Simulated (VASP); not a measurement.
# Li (Cmcm) in VASP: a series of runs

Li is run at these levels: r2SCAN; tasks: single point.

Program: VASP 6.6.1. These are calculated values, not measurements. Logs are shortened: lines on timing, memory, paths and dates and some standing lists are left out, and cuts for length are marked.

## Step 1: The cell of the first run

It takes space group Cmcm (No. 63, orthorhombic). Conventional cell: a = 3.111 Å, b = 5.173 Å, c = 5.093 Å, α = 90.00°, β = 90.00°, γ = 90.00°. Li (site symmetry m2m) has 12 Li at 3.02 to 3.11 Å within 4.0 Å.

## Step 2: Single point, r2SCAN (strain -0.0400 x Voigt [0, 1, 0, 0, 0, 0])

Input file POSCAR:

```
Li
1.0
    3.1110021516      0.0000000000      0.0000000000
   -1.5555010758      2.5864386187      0.0000000000
    0.0000000000      0.0000000000      5.0930000000
Li
2
Direct
    0.3333333333      0.6666666667      0.2500000000
    0.6666666667      0.3333333333      0.7500000000
```

Input file INCAR.step1:

```
SYSTEM = Li
ALGO = Normal
EDIFF = 1E-4
ENCUT = 520
GGA = PE
ISMEAR = 0
LASPH = .True.
LCHARG = .False.
LREAL = .False.
LWAVE = .True.
NBANDS = 10
NELM = 60
PREC = Accurate
SIGMA = 0.15
```

Input file INCAR.step2:

```
SYSTEM = Li
ALGO = Normal
EDIFF = 1E-6
ENCUT = 520
ISIF = 2
ISMEAR = 0
ISTART = 1
LASPH = .True.
LCHARG = .False.
LMIXTAU = .True.
LREAL = .False.
LWAVE = .False.
METAGGA = R2SCAN
NBANDS = 10
NELM = 60
PREC = Accurate
SIGMA = 0.15
```

Input file KPOINTS:

```
k-points
0
Gamma
  18 18 10
  0 0 0
```

Potentials or basis: VASP PAW PBE potentials, release 64 (Li_sv).

Run with:

```console
> cat potpaw_PBE.64/Li_sv/POTCAR > POTCAR
> cp INCAR.step1 INCAR
> mpirun -np 1 vasp_std > vasp.out
> cp INCAR.step2 INCAR
> mpirun -np 1 vasp_std > vasp.out
```

OUTCAR:

```text
SYSTEM = Li
   EDIFF = 1E-6
   ENCUT = 520
   ISIF = 2
   ISMEAR = 0
   ISTART = 1
   LASPH = .True.
   LREAL = .False.
   METAGGA = R2SCAN
   NELM = 60
   PREC = Accurate

 ion  position               nearest neighbor table
   1  0.333  0.667  0.250-
   2  0.667  0.333  0.750-

  Warning from LATTYP: Monoclinic adjustment (A1->A3, A2->A1, A3->A2)!
  LATTYP: Found a base centered orthorhombic cell.
 ALAT       =     3.1110021516
 B/A-ratio  =     1.6627687752
 C/A-ratio  =     1.6370930497

  Lattice vectors:

 A1 = (   1.5555010758,  -2.5864386187,   0.0000000000)
 A2 = (   1.5555010758,   2.5864386187,   0.0000000000)
 A3 = (   0.0000000000,   0.0000000000,   5.0930000000)

Analysis of symmetry for initial positions (statically):
=====================================================================
 Subroutine PRICEL returns:
 Original cell was already a primitive cell.

 Routine SETGRP: Setting up the symmetry group for a
 base centered orthorhombic supercell.

 Subroutine GETGRP returns: Found  8 space group operations
 (whereof  4 operations were pure point group operations)
 out of a pool of  8 trial point group operations.

The static configuration has the point symmetry C_2h.
 The point group associated with its full space group is D_2h.

Analysis of symmetry for dynamics (positions and initial velocities):
=====================================================================
 Subroutine PRICEL returns:
 Original cell was already a primitive cell.

 Routine SETGRP: Setting up the symmetry group for a
 base centered orthorhombic supercell.

 Subroutine GETGRP returns: Found  8 space group operations
 (whereof  4 operations were pure point group operations)
 out of a pool of  8 trial point group operations.

The dynamic configuration has the point symmetry C_2h.
 The point group associated with its full space group is D_2h.

 Subroutine INISYM returns: Found  8 space group operations
 (whereof  4 operations are pure point group operations),
 and found     1 'primitive' translations

----------------------------------------------------------------------------------------

                                     Primitive cell

  volume of cell :      40.9804

  direct lattice vectors                    reciprocal lattice vectors
     3.111002152  0.000000000  0.000000000     0.321439829  0.193316012  0.000000000
    -1.555501076  2.586438619  0.000000000     0.000000000  0.386632025  0.000000000
     0.000000000  0.000000000  5.093000000     0.000000000  0.000000000  0.196347929

  length of vectors
[... 91 lines left out ...]
   TEBEG  =    0.0;   TEEND  =   0.0 temperature during run
   PSTRESS=    0.0 pullay stress
   NELECT =       6.0000    total number of electrons
   NUPDOWN=      -1.0000    fix difference up-down
   EMIN   =  10.00;   EMAX   =-10.00  energy-range for DOS
   EFERMI =   0.00;   METHOD = LEGACY
   ISMEAR =     0;   SIGMA  =   0.15  broadening in eV -4-tet -1-fermi 0-gaus
   EFERMI_NEDOS =   21; number of points for ismear=-14 and -15
   IALGO  =     38    algorithm
   IMIX   =      4    mixing-type and parameters
     AMIX     =   0.40;   BMIX     =  1.00
     AMIX_MAG =   1.60;   BMIX_MAG =  1.00
  volume/ion in A,a.u.               =      20.49       138.27
  Fermi-wavevector in a.u.,A,eV,Ry     =   0.862846  1.630542 10.129577  0.744503
  Thomas-Fermi vector in A             =   1.980708
   LORBIT       =      0    0 simple, 1 ext, 2 COOP (PROOUT), +10 PAW based schemes
   METAGGA = R2SCAN    functional components
   LHFCALC =     F    Hartree Fock is set to
   AEXX    =    0.0000 exact exchange contribution
   IVDW    =     0    specifies the selected vdW correction
   LEPSILON=     F    determine dielectric tensor
   LRPA    =     F    only Hartree local field effects (RPA)
 non-spin polarized calculation
 Gauss-broadening in eV      SIGMA  =   0.15
  energy-cutoff  :      520.00
  volume of cell :       40.98
 maximum number of plane-waves:      1126
   NGX = 11   NGY = 11   NGZ = 19

 number of electron       5.9999999 magnetization

 Free energy of the ion-electron system (eV)
  ---------------------------------------------------
  ext. energy  EPLUGINS =         0.00000000
  ---------------------------------------------------
  free energy    TOTEN  =        -4.76897118 eV

  energy without entropy =       -4.75888640  energy(sigma->0) =       -4.76392879

 E-fermi :   0.5964     XC(G=0):  -7.4205

 val. band max:        0.5936453180   @ k =   0.2222   0.1111   0.3000
 cond. band min:       0.6093186085   @ k =   0.0556   0.3889   0.4000
 fundamental gap:      0.0156732905
 Fermi energy:         0.5963506849

 k-point     1 :       0.0000    0.0000    0.0000
  band No.  band energies     occupation
      1     -47.4766      2.00000
      2     -47.4598      2.00000
      3      -3.2615      2.00000
      4       0.4639      1.78831
      5       3.5205      0.00000
      6      14.2685      0.00000
      7      14.8652      0.00000
      8      15.6274      0.00000
      9      16.1198      0.00000
     10      16.3138      0.00000
[... 287 lines left out ...]
 k-point    24 :      -0.2778    0.0556    0.0000
  band No.  band energies     occupation
      1     -47.4681      2.00000
      2     -47.4557      2.00000
      3      -2.1595      2.00000
      4       1.8945      0.00000
      5       3.8518      0.00000
      6       8.3728      0.00000
      7      10.9185      0.00000
      8      12.9667      0.00000
      9      13.4893      0.00000
     10      15.5341      0.00000

 [... further k-points ...]

------------------------ aborting loop because EDIFF is reached ----------------------------------------

  FORCE on cell =-STRESS in cart. coord.  units (eV):
  Direction    XX          YY          ZZ          XY          YZ          ZX
  --------------------------------------------------------------------------------------
  -------------------------------------------------------------------------------------
  Total        0.0191446      0.1038195     -0.0550917      0.0000000     -0.0000000      0.0000000
  in kB        0.7484806      4.0589456     -2.1538759      0.0000000     -0.0000000      0.0000000
  external PRESSURE =       0.8845168 kB  Pullay stress =       0.0000000 kB

 VOLUME and BASIS-vectors are now :
 -----------------------------------------------------------------------------
  energy-cutoff  :      520.00
  volume of cell :       40.98
      direct lattice vectors                 reciprocal lattice vectors
     3.111002152  0.000000000  0.000000000     0.321439829  0.193316012  0.000000000
    -1.555501076  2.586438619  0.000000000     0.000000000  0.386632025  0.000000000
     0.000000000  0.000000000  5.093000000     0.000000000  0.000000000  0.196347929

 POSITION                                       TOTAL-FORCE (eV/Angst)
 -----------------------------------------------------------------------------------
     -0.00000      1.72429      1.27325        -0.000000     -0.015209     -0.000000
      1.55550      0.86215      3.81975         0.000000      0.015209      0.000000
 -----------------------------------------------------------------------------------
    total drift:                               -0.000000      0.000000     -0.000000

  FREE ENERGIE OF THE ION-ELECTRON SYSTEM (eV)
  ---------------------------------------------------
  free  energy   TOTEN  =        -4.7689711815 eV

  energy  without entropy=       -4.7588863961  energy(sigma->0) =       -4.76392879
```

OUTCAR.step1:

```text
SYSTEM = Li
   EDIFF = 1E-4
   ENCUT = 520
   GGA = PE
   ISMEAR = 0
   LASPH = .True.
   LREAL = .False.
[... 537 lines left out ...]
     -0.00000      1.72429      1.27325         0.000000     -0.015239      0.000000
      1.55550      0.86215      3.81975         0.000000      0.015239     -0.000000
 -----------------------------------------------------------------------------------
    total drift:                               -0.000000      0.000000     -0.000000

  FREE ENERGIE OF THE ION-ELECTRON SYSTEM (eV)
  ---------------------------------------------------
  free  energy   TOTEN  =        -3.8156669765 eV

  energy  without entropy=       -3.8047038580  energy(sigma->0) =       -3.81018542
```

Wall time 6.4 min (1 thread of Intel Xeon Platinum 8488C (Sapphire Rapids), shared host); peak memory 0.29 GiB.

What came out:

| Quantity | Value |
| --- | --- |
| Free energy | -4.7690 eV |
| Largest force | 0.015 eV/Å |
| Band gap on the k mesh | zero (bands 3 and 4 overlap by 5.09 eV) |

Forces on the atoms (eV/Å):
```
Li   0.000 -0.015  0.000
Li   0.000  0.015  0.000
```

Levels at points of the mesh, in eV from the Fermi level:
| k point | band 1 | band 2 | band 3 | band 4 | band 5 | band 6 | band 7 |
| --- | --- | --- | --- | --- | --- | --- | --- |
| (0.00, 0.00, 0.00) | -48.07 | -48.06 | -3.86 | -0.13 | 2.92 | 13.67 | 14.27 |
| (0.50, 0.00, 0.00) | -48.05 | -48.05 | -0.11 | 1.07 | 4.93 | 6.06 | 6.55 |
| (0.00, 0.50, 0.00) | -48.05 | -48.05 | 0.14 | 1.37 | 5.31 | 6.35 | 6.80 |
| (0.00, 0.00, 0.50) | -48.06 | -48.06 | -2.69 | -2.69 | 8.22 | 8.22 | 14.67 |
| (0.50, 0.00, 0.50) | -48.05 | -48.05 | 0.70 | 0.70 | 3.67 | 3.67 | 11.24 |
| (0.00, 0.50, 0.50) | -48.05 | -48.05 | 0.96 | 0.96 | 3.99 | 3.99 | 10.29 |

Caveat: the cell differs from its parent crystal (strain -0.0400 x Voigt [0, 1, 0, 0, 0, 0]); the cutoff is under 1.25 times the usual one of these potentials, so pressure, stress and relaxed cells hold a basis-set (Pulay) error; the PAW data sets were made with another functional, which shifts forces and pressure a little.

(Part 1 of 2 ends here.)
